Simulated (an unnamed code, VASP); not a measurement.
**Two plane-wave programs on HfPd2**

Contents of POSCAR:

```
HfPd2
1.0
   -1.6996276700      1.6996276700      4.3570871900
    1.6996276700     -1.6996276700      4.3570871900
    1.6996276700      1.6996276700     -4.3570871900
Hf Pd
1 2
Direct
    0.0000000000      0.0000000000      0.0000000000
    0.3390277400      0.3390277400      0.0000000000
    0.6609722600      0.6609722600      0.0000000000
```

Contents of INCAR.step1:

```
  PREC = Accurate
  ENCUT = 550
  ISMEAR = 0
  SIGMA = 0.1
  LREAL = F
  LASPH = T
  NELM = 120
  NBANDS = 22
  GGA = PE
  ALGO = Normal
  EDIFF = 1E-5
  LWAVE = T
  LCHARG = F
  GGA_COMPAT = F
```

Contents of INCAR.step2:

```
  PREC = Accurate
  ENCUT = 550
  EDIFF = 1E-6
  ISMEAR = 0
  SIGMA = 0.1
  LREAL = F
  LASPH = T
  NELM = 120
  ALGO = Normal
  ISIF = 2
  LWAVE = F
  LCHARG = F
  METAGGA = R2SCAN
  LMIXTAU = T
  NBANDS = 22
  ISTART = 1
  GGA_COMPAT = F
```

Contents of KPOINTS:

```
regular mesh
0
Gamma
  8 8 8
```

Input for the unnamed code:

```yaml
crystal:
  lattice:
    - [-1.69962767, 1.69962767, 4.35708719]
    - [1.69962767, -1.69962767, 4.35708719]
    - [1.69962767, 1.69962767, -4.35708719]
  atoms:
    - { symbol: Hf, position: [0.0, 0.0, 0.0] }
    - { symbol: Pd, position: [0.33902774, 0.33902774, 0.0] }
    - { symbol: Pd, position: [0.66097226, 0.66097226, 0.0] }
basis:
  ecutwfc: 500
kpoints:
  mp_grid: { grid: [8, 8, 8] }
hamiltonian:
  xc: r2scan
scf:
  occupations: { method: gaussian, width: 0.1 }
output:
  forces: true
  stress: true
  eigenvalues: true
```

Alike in both runs: task single point; functional r2SCAN; k mesh 8 × 8 × 8; occupations gaussian, width 0.1 eV; no spin polarisation.

|  | VASP | unnamed code |
| --- | --- | --- |
| version | VASP 6.6.1 | unnamed code |
| potentials or method | VASP PAW PBE potentials, release 64 (Hf_pv, Pd) | scalar-relativistic, plane waves, PAW |
| plane-wave cutoff (eV) | 550 | 500 |
| valence electrons in the cell | 30 | 62 |

|  | VASP | unnamed code | unnamed code less VASP |
| --- | --- | --- | --- |
| gap on the k mesh at the Fermi level (eV) | none | none | - |
| pressure (GPa) | -0.2 | 0.4 | +0.62 |
| traceless stress, the component that is largest in VASP (GPa) | 0.52 | 0.35 | -0.167 |
| rms of the force components (eV/Å) | 0.003 | 0.020 | +0.0179 |

VASP's potentials were made for PBE, not for r2SCAN. Atom by atom the forces differ by 0.023 eV/Å (rms over components). A gap of «none» marks a metal or a gap that the smearing closes. VASP's potentials hold 30 valence electrons a cell and the unnamed code's 62, so a difference there can come from the potentials and not from the codes.

Neither program's run includes spin-orbit coupling.

How long it took:

|  | unnamed code | VASP |
| --- | --- | --- |
| wall time | 26 s | not given |
| run on | 1 thread | 1 core |
| processor | not recorded | Intel Xeon Platinum 8259CL (Skylake/Cascade Lake) |
| launch command | `dft run input.yaml --threads 1 --pin off --max-ram 1331MiB --backend cpu --events-out ev --progress --plain --runs-dir out` | `mpirun -np 1 vasp_std > vasp.out` |

Each run was timed once on a shared host, so it is rough. A run may also have computed things that aren't shown. The unnamed code was a development build.
